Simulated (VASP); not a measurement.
# TaSb (rocksalt type) (Fm-3m) in VASP: notebook, part 2 of 2

VASP 6.6.1.

### Step 3. Single point, PBE

This run uses another cell than the first one, of 22.58 Å³/atom.

The input, INCAR:

```
SYSTEM = TaSb
PREC = Accurate ; ENCUT = 520
EDIFF = 1E-6 ; ISMEAR = -1
SIGMA = 0.05 ; LREAL = .FALSE.
LASPH = .TRUE. ; NELM = 60
ALGO = Normal ; ISIF = 2
LWAVE = .FALSE. ; LCHARG = .FALSE.
GGA = PE ; NBANDS = 15
```

The input, KPOINTS:

```
regular mesh
0
G
  12 12 12
  0 0 0
```

The input, POSCAR:

```
TaSb
1.0
    0.0000000000      2.8264448624      2.8264448624
    2.8264448624      0.0000000000      2.8264448624
    2.8264448624      2.8264448624      0.0000000000
Ta Sb
1 1
Direct
    0.0000000000      0.0000000000      0.0000000000
    0.5000000000      0.5000000000      0.5000000000
```

Potentials or basis: VASP PAW PBE potentials, release 64 (Ta_pv, Sb).

The run is started by

```bash
cat potpaw_PBE.64/Ta_pv/POTCAR potpaw_PBE.64/Sb/POTCAR > POTCAR
mpirun -np 1 vasp_std > vasp.out
```

Wall time 40 s (1 thread of Intel Xeon 8481C, shared host); peak memory 0.2 GiB.

Results (log left out):

```yaml
Free_energy: -14.7136 eV
Pressure: 0.1 GPa
Band_gap_on_the_k_mesh: zero (bands 8 and 9 overlap by 1.47 eV)
```

Levels at points of the mesh, in eV from the Fermi level:
```csv
k point,band 4,band 5,band 6,band 7,band 8,band 9,band 10,band 11,band 12,band 13
"(0.00, 0.00, 0.00)",-12.42,-1.20,-1.20,-1.20,-0.62,-0.62,0.44,0.44,0.44,4.51
"(0.50, 0.00, 0.00)",-9.89,-6.94,-3.74,-3.74,0.52,0.52,0.73,3.07,5.41,5.41
"(0.50, 0.50, 0.00)",-10.33,-4.91,-2.74,-1.91,-1.91,0.21,0.22,1.21,1.21,3.86
```

Caveat: spin-orbit coupling is left out, which moves the levels of the heavy elements.

### Step 4. Single point, PBE

The input, INCAR:

```
SYSTEM = TaSb
PREC = Accurate
ENCUT = 520
EDIFF = 1E-6
ISMEAR = -1
SIGMA = 0.05
LREAL = .False.
LASPH = .True.
NELM = 100
ALGO = Normal
ISIF = 2
LWAVE = .False.
LCHARG = .False.
GGA = PE
NBANDS = 15
```

The input, KPOINTS:

```
regular mesh
0
Gamma
  13 13 13
  0 0 0
```

The input, POSCAR:

```
TaSb
1.0
    0.0000000000      2.5519164761      2.5519164761
    2.5519164761      0.0000000000      2.5519164761
    2.5519164761      2.5519164761      0.0000000000
Ta Sb
1 1
Direct
    0.0000000000      0.0000000000      0.0000000000
    0.5000000000      0.5000000000      0.5000000000
```

The run is started by

```bash
cat potpaw_PBE.64/Ta_pv/POTCAR potpaw_PBE.64/Sb/POTCAR > POTCAR
mpirun -np 1 vasp_std > vasp.out
```

It took 28 s on 1 thread of Intel Xeon 8481C, shared host; peak memory 0.19 GiB.

Results (log left out):

```yaml
Free_energy: -12.6976 eV
Pressure: 71.1 GPa
Band_gap_on_the_k_mesh: zero (bands 8 and 9 overlap by 1.85 eV)
```

Levels at points of the mesh, in eV from the Fermi level:
```
           k point  band 6  band 7  band 8  band 9  band 10  band 11
(0.00, 0.00, 0.00)   -1.91   -1.91   -0.67   -0.67     1.39     1.39
```

Caveat: the cell stands under pressure; spin-orbit coupling is left out, which moves the levels of the heavy elements.

### Step 5. Single point, PBE

The input, INCAR:

```
SYSTEM = TaSb
ALGO = Normal ; EDIFF = 1E-6
ENCUT = 520 ; GGA = PE
ISIF = 2 ; ISMEAR = -1
LASPH = .True. ; LCHARG = .True.
LELF = .True. ; LREAL = .False.
LVHAR = .True. ; LWAVE = .False.
NBANDS = 15 ; NELM = 60
PREC = Accurate ; SIGMA = 0.05
```

The input, KPOINTS:

```
k-points
0
Gamma
  13 13 13
  0 0 0
```

The input, POSCAR:

```
TaSb
1.0
    0.0000000000      2.5512221957      2.5512221957
    2.5512221957      0.0000000000      2.5512221957
    2.5512221957      2.5512221957      0.0000000000
Ta Sb
1 1
Direct
    0.0000000000      0.0000000000      0.0000000000
    0.5000000000      0.5000000000      0.5000000000
```

Potentials or basis: VASP PAW PBE potentials, release 64 (Ta_pv, Sb).

The run is started by

```bash
cat potpaw_PBE.64/Ta_pv/POTCAR potpaw_PBE.64/Sb/POTCAR > POTCAR
mpirun -np 1 vasp_std > vasp.out
```

OUTCAR:

```text
SYSTEM = TaSb
   EDIFF = 1E-6
   ENCUT = 520
   GGA = PE
   ISIF = 2
   ISMEAR = -1
   LASPH = .True.
   LREAL = .False.
   NELM = 60
   PREC = Accurate

 ion  position               nearest neighbor table
   1  0.000  0.000  0.000-   2 2.55   2 2.55   2 2.55   2 2.55   2 2.55   2 2.55
   2  0.500  0.500  0.500-   1 2.55   1 2.55   1 2.55   1 2.55   1 2.55   1 2.55

  LATTYP: Found a face centered cubic cell.
 ALAT       =     5.1024443914

  Lattice vectors:

 A1 = (   0.0000000000,   2.5512221957,   2.5512221957)
 A2 = (   2.5512221957,   0.0000000000,   2.5512221957)
[... 609 lines left out ...]
     12      16.9478      0.00000
     13      18.8981      0.00000
     14      21.9161      0.00000
     15      22.1616      0.00000

 [... further k-points ...]
[... 5 lines left out ...]
  --------------------------------------------------------------------------------------
  -------------------------------------------------------------------------------------
  Total       14.8069108     14.8069108     14.8069108      0.0000000     -0.0000000      0.0000000
  in kB      714.3321412    714.3321412    714.3321412      0.0000000     -0.0000000      0.0000000
  external PRESSURE =     714.3321412 kB  Pullay stress =       0.0000000 kB

 VOLUME and BASIS-vectors are now :
 -----------------------------------------------------------------------------
  energy-cutoff  :      520.00
  volume of cell :       33.21
      direct lattice vectors                 reciprocal lattice vectors
     0.000000000  2.551222196  2.551222196    -0.195984497  0.195984497  0.195984497
     2.551222196  0.000000000  2.551222196     0.195984497 -0.195984497  0.195984497
     2.551222196  2.551222196  0.000000000     0.195984497  0.195984497 -0.195984497

 POSITION                                       TOTAL-FORCE (eV/Angst)
 -----------------------------------------------------------------------------------
      0.00000      0.00000      0.00000         0.000000      0.000000      0.000000
      2.55122      2.55122      2.55122        -0.000000     -0.000000     -0.000000
 -----------------------------------------------------------------------------------
    total drift:                               -0.000000      0.000000      0.000000

  FREE ENERGIE OF THE ION-ELECTRON SYSTEM (eV)
  ---------------------------------------------------
  free  energy   TOTEN  =       -12.6854983323 eV

  energy  without entropy=      -12.6760761589  energy(sigma->0) =      -12.68078725
```

OSZICAR:

```text
N       E                     dE             d eps       ncg     rms          rms(c)
DAV:   1     0.102863944206E+03    0.10286E+03   -0.78339E+03  2520   0.100E+03
DAV:   2    -0.103661315971E+02   -0.11323E+03   -0.10796E+03  3255   0.268E+02
DAV:   3    -0.130867441332E+02   -0.27206E+01   -0.27016E+01  3136   0.397E+01
DAV:   4    -0.131081409937E+02   -0.21397E-01   -0.21394E-01  3157   0.407E+00
DAV:   5    -0.131085165094E+02   -0.37552E-03   -0.37551E-03  3158   0.516E-01    0.185E+01
DAV:   6    -0.127345185383E+02    0.37400E+00   -0.48402E-01  2982   0.645E+00    0.902E+00
DAV:   7    -0.126916879909E+02    0.42831E-01   -0.88574E-02  3220   0.249E+00    0.273E+00
DAV:   8    -0.126858313270E+02    0.58567E-02   -0.11991E-02  2702   0.938E-01    0.403E-01
DAV:   9    -0.126854938001E+02    0.33753E-03   -0.84252E-04  2912   0.286E-01    0.683E-02
DAV:  10    -0.126854999765E+02   -0.61764E-05   -0.26836E-05  3276   0.441E-02    0.156E-02
DAV:  11    -0.126854987263E+02    0.12502E-05   -0.17548E-06  2804   0.105E-02    0.410E-03
DAV:  12    -0.126854983323E+02    0.39402E-06   -0.15826E-07  1554   0.403E-03
   1 F= -.12685498E+02 E0= -.12680787E+02  d E =-.942217E-02
```

stdout:

```text
POSCAR found type information on POSCAR TaSb
 POSCAR found :  2 types and       2 ions
 scaLAPACK will be used
 LDA part: xc-table for (Slater+PW92), standard interpolation
 POSCAR, INCAR and KPOINTS ok, starting setup
 FFT: planning ... GRIDC
 FFT: planning ... GRID_SOFT
 FFT: planning ... GRID
 WAVECAR not read
 entering main loop
```

Wall time 40 s (1 thread of AMD EPYC 7R43 (Zen 3), shared host); peak memory 0.14 GiB.

Results:

| Property | Result |
| --- | --- |
| Free energy | -12.6855 eV |
| Pressure | 71.4 GPa |
| Band gap on the k mesh | zero (bands 8 and 9 overlap by 1.85 eV) |

Caveat: the cell stands under pressure; spin-orbit coupling is left out, which moves the levels of the heavy elements.

### Step 6. Overview

| cell | k mesh | gap on the mesh (eV) | pressure (GPa) |
| --- | --- | --- | --- |
| a = 3.609 Å, angles 60.0°, 2 atoms | 13 × 13 × 13 | none | 71.1 |
| a = 3.997 Å, angles 60.0°, 2 atoms | 12 × 12 × 12 | none | 0.1 |
| a = 3.608 Å, angles 60.0°, 2 atoms | 13 × 13 × 13 | none | 71.4 |

Alike in all rows: task single point; level PBE; potentials or basis VASP PAW PBE potentials, release 64 (Ta_pv, Sb); no spin polarisation; cutoff (eV) 520; smearing fermi-dirac 0.05 eV.

Caveats: spin-orbit coupling is left out, which moves the levels of the heavy elements; the cell stands under pressure (at least some runs).

Total energies depend on the potentials used, so only differences within one code and one set of settings carry meaning.
